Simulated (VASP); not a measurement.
# Hf3H in VASP: relaxation of the atoms with PBEsol

Aim: the relaxation of the atoms of Hf3H with PBEsol.

Program: VASP 6.6.1. These are calculated values, not measurements. Logs are shortened: lines on timing, memory, paths and dates and some standing lists are left out, and cuts for length are marked.

## 1. The cell of the first run

The cell holds a slab with vacuum, 4 atoms: a = 3.124 Å, b = 3.124 Å, c = 24.102 Å, α = 90.00°, β = 90.00°, γ = 120.00°.

## 2. Relaxation of the atoms, PBEsol

File INCAR:

```
PREC = Accurate
ENCUT = 520
EDIFF = 1E-6
ISMEAR = 0
SIGMA = 0.1
LREAL = False
LASPH = True
NELM = 60
ALGO = Normal
ISIF = 2
LWAVE = False
LCHARG = False
LDIPOL = True
IDIPOL = 3
DIPOL = 0.5 0.5 0.492
GGA = PS
IBRION = 2
NSW = 90
EDIFFG = -0.03
```

File KPOINTS:

```
regular mesh
0
Gamma
  9 9 1
```

File POSCAR:

```
Hf3H
1.0
    3.1240671824      0.0000000000      0.0000000000
   -1.5620335912      2.7055215431      0.0000000000
    0.0000000000      0.0000000000     24.1015803460
Hf H
3 1
Selective dynamics
Direct
    0.6666666667      0.3333333333      0.3526739690  F F F
    0.3333333333      0.6666666667      0.4531250452  T T T
    0.0000000000      0.0000000000      0.5535869022  T T T
    0.5000000000      1.0000000000      0.6100147372  T T T
```

Potentials or basis: VASP PAW PBE potentials, release 64 (Hf_pv, H).

Launch:

```bash
$ cat potpaw_PBE.64/Hf_pv/POTCAR potpaw_PBE.64/H/POTCAR > POTCAR
$ mpirun -np 1 vasp_std > vasp.out
```

OUTCAR:

```text
PREC = Accurate
   ENCUT = 520
   EDIFF = 1E-6
   ISMEAR = 0
   LREAL = False
   LASPH = True
   NELM = 60
   ISIF = 2
   GGA = PS
   IBRION = 2
   NSW = 90
   EDIFFG = -0.03

 ion  position               nearest neighbor table
   1  0.667  0.333  0.353-   2 3.02   2 3.02   2 3.02
   2  0.333  0.667  0.453-   1 3.02   1 3.02   1 3.02   3 3.02   3 3.02   3 3.02
   3  0.000  0.000  0.554-   4 2.07   4 2.07   2 3.02   2 3.02   2 3.02
   4  0.500  0.000  0.610-   3 2.07   3 2.07

  LATTYP: Found a hexagonal cell.
 ALAT       =     3.1240671824
 C/A-ratio  =     7.7148085937

  Lattice vectors:

 A1 = (   3.1240671824,   0.0000000000,   0.0000000000)
 A2 = (  -1.5620335912,   2.7055215431,   0.0000000000)
 A3 = (   0.0000000000,   0.0000000000,  24.1015803460)

Analysis of symmetry for initial positions (statically):
=====================================================================
 Subroutine PRICEL returns:
 Original cell was already a primitive cell.

 Routine SETGRP: Setting up the symmetry group for a
 hexagonal supercell.

 Subroutine GETGRP returns: Found  2 space group operations
 (whereof  2 operations were pure point group operations)
 out of a pool of 24 trial point group operations.

The static configuration has the point symmetry C_1h.

Analysis of symmetry for dynamics (positions and initial velocities):
=====================================================================
 Subroutine PRICEL returns:
 Original cell was already a primitive cell.

 Routine SETGRP: Setting up the symmetry group for a
 hexagonal supercell.

 Subroutine GETGRP returns: Found  2 space group operations
 (whereof  2 operations were pure point group operations)
 out of a pool of 24 trial point group operations.

The dynamic configuration has the point symmetry C_1h.

Analysis of constrained symmetry for selective dynamics:
=====================================================================
 Subroutine PRICEL returns:
 Original cell was already a primitive cell.

 Routine SETGRP: Setting up the symmetry group for a
 hexagonal supercell.

 Subroutine GETGRP returns: Found  2 space group operations
 (whereof  2 operations were pure point group operations)
 out of a pool of 24 trial point group operations.

The constrained configuration has the point symmetry C_1h.

 Subroutine INISYM returns: Found  2 space group operations
 (whereof  2 operations are pure point group operations),
 and found     1 'primitive' translations

----------------------------------------------------------------------------------------

                                     Primitive cell

  volume of cell :     203.7121

  direct lattice vectors                    reciprocal lattice vectors
     3.124067182  0.000000000  0.000000000     0.320095549  0.184807251  0.000000000
    -1.562033591  2.705521543  0.000000000     0.000000000  0.369614503  0.000000000
     0.000000000  0.000000000 24.101580346     0.000000000  0.000000000  0.041491055

  length of vectors
     3.124067182  3.124067182 24.101580346     0.369614503  0.369614503  0.041491055

  position of ions in fractional coordinates (direct lattice)
     0.666666667  0.333333333  0.352673969
     0.333333333  0.666666667  0.453125045
     0.000000000  0.000000000  0.553586902
     0.500000000  0.000000000  0.610014737

  ion indices of the primitive-cell ions
   primitive index   ion index
                 1           1
                 2           2
                 3           3
                 4           4

----------------------------------------------------------------------------------------

 KPOINTS: regular mesh

Automatic generation of k-mesh.
 Grid dimensions read from file:
 generate k-points for:    9    9    1

 Generating k-lattice:

  Cartesian coordinates                     Fractional coordinates (reciprocal lattice)
     0.035566172  0.020534139  0.000000000     0.111111111  0.000000000  0.000000000
     0.000000000  0.041068278  0.000000000     0.000000000  0.111111111  0.000000000
     0.000000000  0.000000000  0.041491055     0.000000000  0.000000000  1.000000000

  Length of vectors
     0.041068278  0.041068278  0.041491055

  Shift w.r.t. Gamma in fractional coordinates (k-lattice)
     0.000000000  0.000000000  0.000000000

 Subroutine IBZKPT returns following result:
 ===========================================

 Found     25 irreducible k-points:

 Following reciprocal coordinates:
            Coordinates               Weight
  0.000000  0.000000  0.000000      1.000000
  0.111111 -0.000000  0.000000      4.000000
  0.000000  0.111111  0.000000      2.000000
  0.222222  0.000000  0.000000      4.000000
  0.000000  0.222222  0.000000      2.000000
  0.333333 -0.000000  0.000000      4.000000
[... 16 lines left out ...]
 -0.222222 -0.444444  0.000000      4.000000
  0.444444  0.333333  0.000000      4.000000
   k-points           NKPTS =     25   k-points in BZ     NKDIM =     25   number of bands    NBANDS=     19
   number of dos      NEDOS =    301   number of ions     NIONS =      4
   total plane-waves  NPLWV = 103680
   dimension x,y,z NGX =    24 NGY =   24 NGZ =  180
   dimension x,y,z NGXF=    48 NGYF=   48 NGZF=  360
   ions per type =               3   1
   NGX,Y,Z   is equivalent  to a cutoff of  12.77, 12.77, 12.42 a.u.
   NGXF,Y,Z  is equivalent  to a cutoff of  25.54, 25.54, 24.83 a.u.
 SYSTEM =  unknown system
   PREC   = accura    normal or accurate (medium, high low for compatibility)
   ISTART =      0    job   : 0-new  1-cont  2-samecut
   ICHARG =      2    charge: 1-file 2-atom 10-const
   ISPIN  =      1    spin polarized calculation?
   LNONCOLLINEAR =      F non collinear calculations
   LSORBIT =      F    spin-orbit coupling
   LASPH  =      T    aspherical Exc in radial PAW
   ENCUT  =  520.0 eV  38.22 Ry    6.18 a.u.   5.81  5.81 44.81*2*pi/ulx,y,z
   NELM   =     60;   NELMIN=  2; NELMDL= -5     # of ELM steps
   EDIFF  = 0.1E-05   stopping-criterion for ELM
   LREAL  =      F    real-space projection
   EDIFFG = -.3E-01   stopping-criterion for IOM
   NSW    =     90    number of steps for IOM
   IBRION =      2    ionic relax: 0-MD 1-quasi-New 2-CG
   NFREE  =      1    steps in history (QN), initial steepest desc. (CG)
   ISIF   =      2    stress and relaxation
   ISYM   =      2    0-nonsym 1-usesym 2-fastsym
   POTIM  = 0.5000    time-step for ionic-motion
   TEBEG  =    0.0;   TEEND  =   0.0 temperature during run
   PSTRESS=    0.0 pullay stress
   NELECT =      31.0000    total number of electrons
   NUPDOWN=      -1.0000    fix difference up-down
   EMIN   =  10.00;   EMAX   =-10.00  energy-range for DOS
   EFERMI =   0.00;   METHOD = LEGACY
   ISMEAR =     0;   SIGMA  =   0.10  broadening in eV -4-tet -1-fermi 0-gaus
   EFERMI_NEDOS =   21; number of points for ismear=-14 and -15
   IALGO  =     38    algorithm
   IMIX   =      4    mixing-type and parameters
     AMIX     =   0.40;   BMIX     =  1.00
     AMIX_MAG =   1.60;   BMIX_MAG =  1.00
  volume/ion in A,a.u.               =      50.93       343.68
  Fermi-wavevector in a.u.,A,eV,Ry     =   0.874023  1.651665 10.393722  0.763917
  Thomas-Fermi vector in A             =   1.993496
   LORBIT       =      0    0 simple, 1 ext, 2 COOP (PROOUT), +10 PAW based schemes
   GGA     = PS    functional components
   LHFCALC =     F    Hartree Fock is set to
   AEXX    =    0.0000 exact exchange contribution
   IVDW    =     0    specifies the selected vdW correction
   LEPSILON=     F    determine dielectric tensor
   LRPA    =     F    only Hartree local field effects (RPA)
 conjugate gradient relaxation of ions
 non-spin polarized calculation
 Gauss-broadening in eV      SIGMA  =   0.10
  energy-cutoff  :      520.00
  volume of cell :      203.71
 maximum number of plane-waves:      5516
   NGX = 11   NGY = 11   NGZ = 89

--------------------------------------- Ionic step        1  -------------------------------------------

 number of electron      30.9999997 magnetization

 Free energy of the ion-electron system (eV)
  ---------------------------------------------------
  ext. energy  EPLUGINS =         0.00000000
  ---------------------------------------------------
  free energy    TOTEN  =       -33.47959221 eV

  energy without entropy =      -33.46029886  energy(sigma->0) =      -33.46994553

------------------------ aborting loop because EDIFF is reached ----------------------------------------

  FORCE on cell =-STRESS in cart. coord.  units (eV):
  Direction    XX          YY          ZZ          XY          YZ          ZX
  --------------------------------------------------------------------------------------
  -------------------------------------------------------------------------------------
  Total       -0.6935213     -1.3037026      0.3007777      0.0000000      0.3413504      0.0000000
  in kB       -5.4544818    -10.2535021      2.3655889      0.0000000      2.6846901      0.0000000
  external PRESSURE =      -4.4474650 kB  Pullay stress =       0.0000000 kB
[... 95 lines left out ...]
  FREE ENERGIE OF THE ION-ELECTRON SYSTEM (eV)
  ---------------------------------------------------
  free  energy   TOTEN  =       -33.5142621457 eV

  energy  without entropy=      -33.4961138615  energy(sigma->0) =      -33.50518800

 dipolmoment           0.000000      0.000000      0.001755 electrons x Angstroem

[... ionic steps 4 to 43 ...]

--------------------------------------- Ionic step       44  -------------------------------------------

 number of electron      30.9999999 magnetization

------------------------ aborting loop because EDIFF is reached ----------------------------------------

 vacuum level on the upper side and lower side of the slab       (xc-potential included)        -0.063         0.050

  FORCE on cell =-STRESS in cart. coord.  units (eV):
  Direction    XX          YY          ZZ          XY          YZ          ZX
  --------------------------------------------------------------------------------------
  -------------------------------------------------------------------------------------
  Total       -1.3562545     -1.2648320     -0.1053360      0.0000000     -0.1177450      0.0000000
  in kB      -10.6668185     -9.9477886     -0.8284581      0.0000000     -0.9260540      0.0000000
  external PRESSURE =      -7.1476884 kB  Pullay stress =       0.0000000 kB

 VOLUME and BASIS-vectors are now :
 -----------------------------------------------------------------------------
  energy-cutoff  :      520.00
  volume of cell :      203.71
      direct lattice vectors                 reciprocal lattice vectors
     3.124067182  0.000000000  0.000000000     0.320095549  0.184807251  0.000000000
    -1.562033591  2.705521543  0.000000000     0.000000000  0.369614503  0.000000000
     0.000000000  0.000000000 24.101580346     0.000000000  0.000000000  0.041491055
[... 52 lines left out ...]
  energy  without entropy=      -33.8938655161  energy(sigma->0) =      -33.90551186

--------------------------------------- Ionic step       46  -------------------------------------------

 number of electron      30.9999999 magnetization

 dipolmoment           0.000000      0.000000     -0.005420 electrons x Angstroem

 Free energy of the ion-electron system (eV)
  ---------------------------------------------------
  ext. energy  EPLUGINS =         0.00000000
  ---------------------------------------------------
  free energy    TOTEN  =       -33.91715638 eV

  energy without entropy =      -33.89381615  energy(sigma->0) =      -33.90548626

 E-fermi :  -1.3281     XC(G=0):  -4.5334

 val. band max:       -1.3315635260   @ k =   0.3333   0.3333   0.0000
 cond. band min:      -1.3161320986   @ k =  -0.1111   0.4444   0.0000
 fundamental gap:      0.0154314273
 Fermi energy:        -1.3280527033

 k-point     1 :       0.0000    0.0000    0.0000
  band No.  band energies     occupation
      1     -32.2162      2.00000
      2     -31.9782      2.00000
      3     -31.5932      2.00000
      4     -31.5922      2.00000
      5     -31.4597      2.00000
      6     -31.4593      2.00000
[... 11 lines left out ...]
     18      -0.0789      0.00000
     19       0.1579      0.00000
[... 489 lines left out ...]
      3     -32.0232      2.00000
      4     -31.9538      2.00000
      5     -31.8713      2.00000
      6     -31.8135      2.00000
[... 11 lines left out ...]
     18      -0.8522      0.00000
     19      -0.3893      0.00000

 [... further k-points ...]

------------------------ aborting loop because EDIFF is reached ----------------------------------------

 vacuum level on the upper side and lower side of the slab       (xc-potential included)        -0.174        -0.052

  FORCE on cell =-STRESS in cart. coord.  units (eV):
  Direction    XX          YY          ZZ          XY          YZ          ZX
  --------------------------------------------------------------------------------------
  -------------------------------------------------------------------------------------
  Total       -1.3613002     -1.2748981     -0.0814812      0.0000000     -0.0942574      0.0000000
  in kB      -10.7065024    -10.0269577     -0.6408425      0.0000000     -0.7413262      0.0000000
  external PRESSURE =      -7.1247675 kB  Pullay stress =       0.0000000 kB

 VOLUME and BASIS-vectors are now :
 -----------------------------------------------------------------------------
  energy-cutoff  :      520.00
  volume of cell :      203.71
      direct lattice vectors                 reciprocal lattice vectors
     3.124067182  0.000000000  0.000000000     0.320095549  0.184807251  0.000000000
    -1.562033591  2.705521543  0.000000000     0.000000000  0.369614503  0.000000000
     0.000000000  0.000000000 24.101580346     0.000000000  0.000000000  0.041491055
[... 10 lines left out ...]
  FREE ENERGIE OF THE ION-ELECTRON SYSTEM (eV)
  ---------------------------------------------------
  free  energy   TOTEN  =       -33.9171563770 eV

  energy  without entropy=      -33.8938161458  energy(sigma->0) =      -33.90548626

 reached required accuracy - stopping structural energy minimisation

 vacuum level on the upper side and lower side of the slab         2.991         3.117
```

Run time: 26 min. Hardware: 1 thread of Intel Xeon 6975P-C (Granite Rapids), shared host; peak memory 0.37 GiB.

What came out:

```yaml
Free_energy: -33.9172 eV
Energy_gained_by_relaxing: 109.4 meV/atom
Ionic_steps: 46
Band_gap_on_the_k_mesh: zero (an odd number of electrons rules out a gap without spin polarisation)
```

Step by step:
```tsv
step	energy change (eV)	largest force on free atoms (eV/Å)	pressure (GPa)
1	0.0000	0.7442	-0.44
3	-0.0347	0.2901	-0.50
5	-0.0675	0.3853	-0.55
7	-0.1240	1.2223	-0.92
9	-0.1418	0.8004	-0.80
11	-0.1716	0.9700	-0.93
13	-0.1806	1.0880	-1.02
15	-0.2454	0.8083	-1.11
17	-0.2763	0.6105	-1.13
19	-0.3429	0.3035	-1.12
21	-0.3597	0.3198	-1.08
23	-0.3759	0.2796	-1.01
25	-0.3918	0.1887	-0.92
27	-0.4033	0.2864	-0.82
29	-0.4124	0.2377	-0.75
31	-0.4203	0.1784	-0.59
33	-0.4284	0.1529	-0.56
35	-0.4310	0.1081	-0.58
37	-0.4346	0.0797	-0.62
39	-0.4358	0.0675	-0.64
41	-0.4365	0.0608	-0.68
43	-0.4374	0.0339	-0.72
45	-0.4376	0.0307	-0.72
46	-0.4376	0.0288	-0.71
```

Final structure:
```yaml
crystal:
  lattice:
    - [3.12407, 0.00000, 0.00000]
    - [-1.56203, 2.70552, 0.00000]
    - [0.00000, 0.00000, 24.10158]
  atoms:
    - { symbol: Hf, position: [0.66667, 0.33333, 0.35267] }
    - { symbol: Hf, position: [0.33498, 0.66996, 0.45253] }
    - { symbol: Hf, position: [0.00522, 0.01045, 0.55631] }
    - { symbol: H, position: [0.33948, 0.67896, 0.60080] }
```

Caveat: the PAW data sets were made with another functional, which shifts forces and pressure a little; spin-orbit coupling is left out, which moves the levels of the heavy elements.
